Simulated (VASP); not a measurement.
# Ta3BiO3 (P4/mmm) in VASP: single point with PBE

Aim: the single point of Ta3BiO3 with PBE.

All numbers are computed with VASP 6.6.1; they aren't measurements. Logs are shortened: lines on timing, memory, paths and dates and some standing lists are left out, and cuts for length are marked.

### 1 The cell of the first run

The structure is tetragonal, space group P4/mmm (No. 123). The conventional cell has a = 4.835 Å, b = 4.835 Å, c = 5.605 Å, α = 90.00°, β = 90.00°, γ = 90.00°. Within 3.2 Å of Ta (site symmetry 4/mmm) lie 4 Ta at 2.42 Å and 2 Bi at 2.80 Å. Within 3.2 Å of Ta (site symmetry mmm) lie 2 Ta at 2.42 Å and 4 O at 2.63 Å. Bi (site symmetry 4/mmm) has 10 Ta at 2.80 to 3.70 Å and 12 O at 3.42 to 3.84 Å within 3.9 Å. Within 2.3 Å of O (site symmetry 4mm) lie 2 O at 1.76 to 2.09 Å. O (site symmetry 4/mmm) has 2 O at 1.76 Å within 2.3 Å.

The cell was generated, and may not be a known phase.

### 2 Single point, PBE

INCAR reads:

```
SYSTEM = Ta3BiO3
PREC = Accurate ; ENCUT = 600
EDIFF = 1E-6 ; ISMEAR = 0
SIGMA = 0.15 ; LREAL = .False.
LASPH = .True. ; NELM = 120
ALGO = Normal ; ISIF = 2
LWAVE = .False. ; LCHARG = .False.
GGA = PE ; NBANDS = 42
GGA_COMPAT = .False.
```

KPOINTS reads:

```
Automatic mesh
0
Gamma
  3 3 2
  0 0 0
```

POSCAR reads:

```
Ta3BiO3
1.0
    4.8349798323      0.0000000000      0.0000000000
    0.0000000000      4.8349798323      0.0000000000
    0.0000000000      0.0000000000      5.6049578093
Ta Bi O
3 1 3
Direct
    0.5000000000      0.5000000000      0.5000000000
    0.0000000000      0.5000000000      0.5000000000
    0.5000000000      0.0000000000      0.5000000000
    0.5000000000      0.5000000000      0.0000000000
    0.0000000000      0.0000000000      0.6862602578
    0.0000000000      0.0000000000      0.3137397422
    0.0000000000      0.0000000000      0.0000000000
```

Potentials or basis: VASP PAW PBE potentials, release 64 (Ta_pv, Bi_d, O).

Started as:

```bash
$ cat potpaw_PBE.64/Ta_pv/POTCAR potpaw_PBE.64/Bi_d/POTCAR potpaw_PBE.64/O/POTCAR > POTCAR
$ mpirun -np 1 vasp_std > vasp.out
```

OUTCAR:

```text
SYSTEM = Ta3BiO3
   PREC = Accurate
   ENCUT = 600
   EDIFF = 1E-6
   ISMEAR = 0
   LREAL = .False.
   LASPH = .True.
   NELM = 120
   ISIF = 2
   GGA = PE

 ion  position               nearest neighbor table
   1  0.500  0.500  0.500-   2 2.42   3 2.42   3 2.42   2 2.42   4 2.80   4 2.80
   2  0.000  0.500  0.500-   1 2.42   1 2.42   6 2.63   5 2.63   6 2.63   5 2.63   3 3.42   3 3.42
                             3 3.42   3 3.42   4 3.70   4 3.70   4 3.70   4 3.70
   3  0.500  0.000  0.500-   1 2.42   1 2.42   6 2.63   5 2.63   5 2.63   6 2.63   2 3.42   2 3.42
                             2 3.42   2 3.42   4 3.70   4 3.70   4 3.70   4 3.70
   4  0.500  0.500  0.000-   1 2.80   1 2.80   3 3.70   2 3.70   2 3.70   3 3.70   3 3.70   3 3.70
                             2 3.70   2 3.70
   5  0.000  0.000  0.686-   7 1.76   3 2.63   2 2.63   2 2.63   3 2.63
   6  0.000  0.000  0.314-   7 1.76   3 2.63   2 2.63   2 2.63   3 2.63
   7  0.000  0.000  0.000-   5 1.76   6 1.76

  LATTYP: Found a simple tetragonal cell.
 ALAT       =     4.8349798323
 C/A-ratio  =     1.1592515385

  Lattice vectors:

 A1 = (   4.8349798323,   0.0000000000,   0.0000000000)
 A2 = (   0.0000000000,   4.8349798323,   0.0000000000)
 A3 = (   0.0000000000,   0.0000000000,   5.6049578093)

Analysis of symmetry for initial positions (statically):
=====================================================================
 Subroutine PRICEL returns:
 Original cell was already a primitive cell.

 Routine SETGRP: Setting up the symmetry group for a
 simple tetragonal supercell.

 Subroutine GETGRP returns: Found 16 space group operations
 (whereof 16 operations were pure point group operations)
 out of a pool of 16 trial point group operations.

The static configuration has the point symmetry D_4h.

Analysis of symmetry for dynamics (positions and initial velocities):
=====================================================================
 Subroutine PRICEL returns:
 Original cell was already a primitive cell.

 Routine SETGRP: Setting up the symmetry group for a
 simple tetragonal supercell.

 Subroutine GETGRP returns: Found 16 space group operations
 (whereof 16 operations were pure point group operations)
 out of a pool of 16 trial point group operations.

The dynamic configuration has the point symmetry D_4h.

 Subroutine INISYM returns: Found 16 space group operations
 (whereof 16 operations are pure point group operations),
 and found     1 'primitive' translations

----------------------------------------------------------------------------------------

                                     Primitive cell

  volume of cell :     131.0273

  direct lattice vectors                    reciprocal lattice vectors
     4.834979832  0.000000000  0.000000000     0.206826095  0.000000000  0.000000000
     0.000000000  4.834979832  0.000000000     0.000000000  0.206826095  0.000000000
     0.000000000  0.000000000  5.604957809     0.000000000  0.000000000  0.178413475

  length of vectors
     4.834979832  4.834979832  5.604957809     0.206826095  0.206826095  0.178413475

  position of ions in fractional coordinates (direct lattice)
     0.500000000  0.500000000  0.500000000
     0.000000000  0.500000000  0.500000000
     0.500000000  0.000000000  0.500000000
     0.500000000  0.500000000  0.000000000
     0.000000000  0.000000000  0.686260258
     0.000000000  0.000000000  0.313739742
     0.000000000  0.000000000  0.000000000

  ion indices of the primitive-cell ions
   primitive index   ion index
                 1           1
                 2           2
                 3           3
                 4           4
                 5           5
                 6           6
                 7           7

----------------------------------------------------------------------------------------

 KPOINTS: Automatic mesh

Automatic generation of k-mesh.
 Grid dimensions read from file:
 generate k-points for:    3    3    2

 Generating k-lattice:

  Cartesian coordinates                     Fractional coordinates (reciprocal lattice)
     0.068942032  0.000000000  0.000000000     0.333333333  0.000000000  0.000000000
     0.000000000  0.068942032  0.000000000     0.000000000  0.333333333  0.000000000
     0.000000000  0.000000000  0.089206738     0.000000000  0.000000000  0.500000000

  Length of vectors
     0.068942032  0.068942032  0.089206738

  Shift w.r.t. Gamma in fractional coordinates (k-lattice)
     0.000000000  0.000000000  0.000000000

 Subroutine IBZKPT returns following result:
 ===========================================

 Found      6 irreducible k-points:

 Following reciprocal coordinates:
            Coordinates               Weight
  0.000000  0.000000  0.000000      1.000000
  0.333333  0.000000  0.000000      4.000000
  0.333333  0.333333  0.000000      4.000000
  0.000000  0.000000  0.500000      1.000000
  0.333333  0.000000  0.500000      4.000000
  0.333333  0.333333  0.500000      4.000000
   k-points           NKPTS =      6   k-points in BZ     NKDIM =      6   number of bands    NBANDS=     42
   number of dos      NEDOS =    301   number of ions     NIONS =      7
   total plane-waves  NPLWV =  76800
   dimension x,y,z NGX =    40 NGY =   40 NGZ =   48
   dimension x,y,z NGXF=    80 NGYF=   80 NGZF=   96
   ions per type =               3   1   3
   NGX,Y,Z   is equivalent  to a cutoff of  13.75, 13.75, 14.24 a.u.
   NGXF,Y,Z  is equivalent  to a cutoff of  27.51, 27.51, 28.47 a.u.
 SYSTEM =  Ta3BiO3
   PREC   = accura    normal or accurate (medium, high low for compatibility)
   ISTART =      0    job   : 0-new  1-cont  2-samecut
   ICHARG =      2    charge: 1-file 2-atom 10-const
   ISPIN  =      1    spin polarized calculation?
   LNONCOLLINEAR =      F non collinear calculations
   LSORBIT =      F    spin-orbit coupling
   LASPH  =      T    aspherical Exc in radial PAW
   ENCUT  =  600.0 eV  44.10 Ry    6.64 a.u.   9.66  9.66 11.19*2*pi/ulx,y,z
   NELM   =    120;   NELMIN=  2; NELMDL= -5     # of ELM steps
   EDIFF  = 0.1E-05   stopping-criterion for ELM
   LREAL  =      F    real-space projection
   EDIFFG = 0.1E-04   stopping-criterion for IOM
   NSW    =      0    number of steps for IOM
   IBRION =     -1    ionic relax: 0-MD 1-quasi-New 2-CG
   NFREE  =      0    steps in history (QN), initial steepest desc. (CG)
   ISIF   =      2    stress and relaxation
   ISYM   =      2    0-nonsym 1-usesym 2-fastsym
   POTIM  = 0.5000    time-step for ionic-motion
   TEBEG  =    0.0;   TEEND  =   0.0 temperature during run
   PSTRESS=    0.0 pullay stress
   NELECT =      66.0000    total number of electrons
   NUPDOWN=      -1.0000    fix difference up-down
   EMIN   =  10.00;   EMAX   =-10.00  energy-range for DOS
   EFERMI =   0.00;   METHOD = LEGACY
   ISMEAR =     0;   SIGMA  =   0.15  broadening in eV -4-tet -1-fermi 0-gaus
   EFERMI_NEDOS =   21; number of points for ismear=-14 and -15
   IALGO  =     38    algorithm
   IMIX   =      4    mixing-type and parameters
     AMIX     =   0.40;   BMIX     =  1.00
     AMIX_MAG =   1.60;   BMIX_MAG =  1.00
  volume/ion in A,a.u.               =      18.72       126.32
  Fermi-wavevector in a.u.,A,eV,Ry     =   1.302574  2.461507 23.084975  1.696698
  Thomas-Fermi vector in A             =   2.433633
   LORBIT       =      0    0 simple, 1 ext, 2 COOP (PROOUT), +10 PAW based schemes
   GGA     = PE    functional components
   LHFCALC =     F    Hartree Fock is set to
   AEXX    =    0.0000 exact exchange contribution
   IVDW    =     0    specifies the selected vdW correction
   LEPSILON=     F    determine dielectric tensor
   LRPA    =     F    only Hartree local field effects (RPA)
 non-spin polarized calculation
 Gauss-broadening in eV      SIGMA  =   0.15
  energy-cutoff  :      600.00
  volume of cell :      131.03
 maximum number of plane-waves:      4419
 NGX is ok and might be reduce to    40

 number of electron      65.9999997 magnetization

 Free energy of the ion-electron system (eV)
  ---------------------------------------------------
  ext. energy  EPLUGINS =         0.00000000
  ---------------------------------------------------
  free energy    TOTEN  =       -47.69772765 eV

  energy without entropy =      -47.59498271  energy(sigma->0) =      -47.64635518

 E-fermi :   4.2752     XC(G=0): -10.5438

 val. band max:        4.2731429688   @ k =   0.3333   0.0000   0.5000
 cond. band min:       4.3174745220   @ k =   0.0000   0.0000   0.5000
 fundamental gap:      0.0443315532
 Fermi energy:         4.2751675290

 k-point     1 :       0.0000    0.0000    0.0000
  band No.  band energies     occupation
      1     -31.9210      2.00000
      2     -31.9210      2.00000
      3     -31.3456      2.00000
      4     -31.3456      2.00000
      5     -31.3414      2.00000
      6     -31.2798      2.00000
[... 34 lines left out ...]
     41       6.9703      0.00000
     42       7.3247      0.00000

 k-point     2 :       0.3333    0.0000    0.0000
  band No.  band energies     occupation
      1     -31.8939      2.00000
      2     -31.4744      2.00000
      3     -31.3714      2.00000
      4     -31.3212      2.00000
      5     -31.2879      2.00000
      6     -31.2823      2.00000
[... 34 lines left out ...]
     41       7.1203      0.00000
     42       7.2561      0.00000

 k-point     3 :       0.3333    0.3333    0.0000
  band No.  band energies     occupation
      1     -31.4728      2.00000
      2     -31.3786      2.00000
      3     -31.3645      2.00000
      4     -31.3061      2.00000
      5     -31.2905      2.00000
      6     -31.2820      2.00000
[... 34 lines left out ...]
     41       6.6777      0.00000
     42       7.0397      0.00000

 k-point     4 :       0.0000    0.0000    0.5000
  band No.  band energies     occupation
      1     -31.9211      2.00000
      2     -31.9211      2.00000
      3     -31.3456      2.00000
      4     -31.3456      2.00000
      5     -31.3420      2.00000
      6     -31.2799      2.00000
[... 34 lines left out ...]
     41       7.3986      0.00000
     42       7.4488      0.00000

 k-point     5 :       0.3333    0.0000    0.5000
  band No.  band energies     occupation
      1     -31.8941      2.00000
      2     -31.4745      2.00000
      3     -31.3714      2.00000
      4     -31.3216      2.00000
      5     -31.2880      2.00000
      6     -31.2823      2.00000
[... 34 lines left out ...]
     41       7.2879      0.00000
     42       7.3431      0.00000

 k-point     6 :       0.3333    0.3333    0.5000
  band No.  band energies     occupation
      1     -31.4727      2.00000
      2     -31.3787      2.00000
      3     -31.3645      2.00000
      4     -31.3063      2.00000
      5     -31.2905      2.00000
      6     -31.2820      2.00000
[... 34 lines left out ...]
     41       6.7551      0.00000
     42       7.1047      0.00000

------------------------ aborting loop because EDIFF is reached ----------------------------------------

  FORCE on cell =-STRESS in cart. coord.  units (eV):
  Direction    XX          YY          ZZ          XY          YZ          ZX
  --------------------------------------------------------------------------------------
  -------------------------------------------------------------------------------------
  Total        0.1700016      0.1700016      0.0659723      0.0000000      0.0000000      0.0000000
  in kB        2.0787485      2.0787485      0.8066978      0.0000000      0.0000000      0.0000000
  external PRESSURE =       1.6547316 kB  Pullay stress =       0.0000000 kB

 VOLUME and BASIS-vectors are now :
 -----------------------------------------------------------------------------
  energy-cutoff  :      600.00
  volume of cell :      131.03
      direct lattice vectors                 reciprocal lattice vectors
     4.834979832  0.000000000  0.000000000     0.206826095  0.000000000  0.000000000
     0.000000000  4.834979832  0.000000000     0.000000000  0.206826095  0.000000000
     0.000000000  0.000000000  5.604957809     0.000000000  0.000000000  0.178413475

 POSITION                                       TOTAL-FORCE (eV/Angst)
 -----------------------------------------------------------------------------------
      2.41749      2.41749      2.80248         0.000000      0.000000      0.000000
      0.00000      2.41749      2.80248         0.000000      0.000000      0.000000
      2.41749      0.00000      2.80248         0.000000      0.000000      0.000000
      2.41749      2.41749      0.00000         0.000000      0.000000      0.000000
      0.00000      0.00000      3.84646        -0.000000      0.000000     -0.014495
      0.00000      0.00000      1.75850         0.000000      0.000000      0.014495
      0.00000      0.00000      0.00000         0.000000      0.000000      0.000000
 -----------------------------------------------------------------------------------
    total drift:                               -0.000000     -0.000000     -0.000000

  FREE ENERGIE OF THE ION-ELECTRON SYSTEM (eV)
  ---------------------------------------------------
  free  energy   TOTEN  =       -47.6977276508 eV

  energy  without entropy=      -47.5949827095  energy(sigma->0) =      -47.64635518
```

It took 84 s on 1 thread of Intel Xeon 8481C, shared host; peak memory 0.27 GiB.

What came out:

| Item | Value |
| --- | --- |
| Free energy | -47.6977 eV |
| Pressure | 0.2 GPa |
| Largest force | 0.014 eV/Å |
| Band gap on the k mesh | zero (bands 33 and 34 overlap by 0.89 eV) |

Forces in eV/Å, atoms in the order of the input:
```
Ta   0.000  0.000  0.000
Ta   0.000  0.000  0.000
Ta   0.000  0.000  0.000
Bi   0.000  0.000  0.000
O    0.000  0.000 -0.014
O    0.000  0.000  0.014
O    0.000  0.000  0.000
```

Levels at points of the mesh, in eV from the Fermi level:
| k point | band 31 | band 32 | band 33 | band 34 | band 35 | band 36 |
| --- | --- | --- | --- | --- | --- | --- |
| (0.00, 0.00, 0.00) | -1.26 | -1.26 | -0.06 | -0.02 | 0.35 | 0.35 |
| (0.00, 0.00, 0.50) | -1.02 | 0.04 | 0.44 | 0.67 | 1.30 | 1.99 |

Caveat: the k points lie up to 0.56 Å⁻¹ apart, too coarse for converged energies and pressures of a metal; spin-orbit coupling is left out, which moves the levels of the heavy elements.

The gap in the log of VASP goes by the Fermi energy; the results here count the filled bands.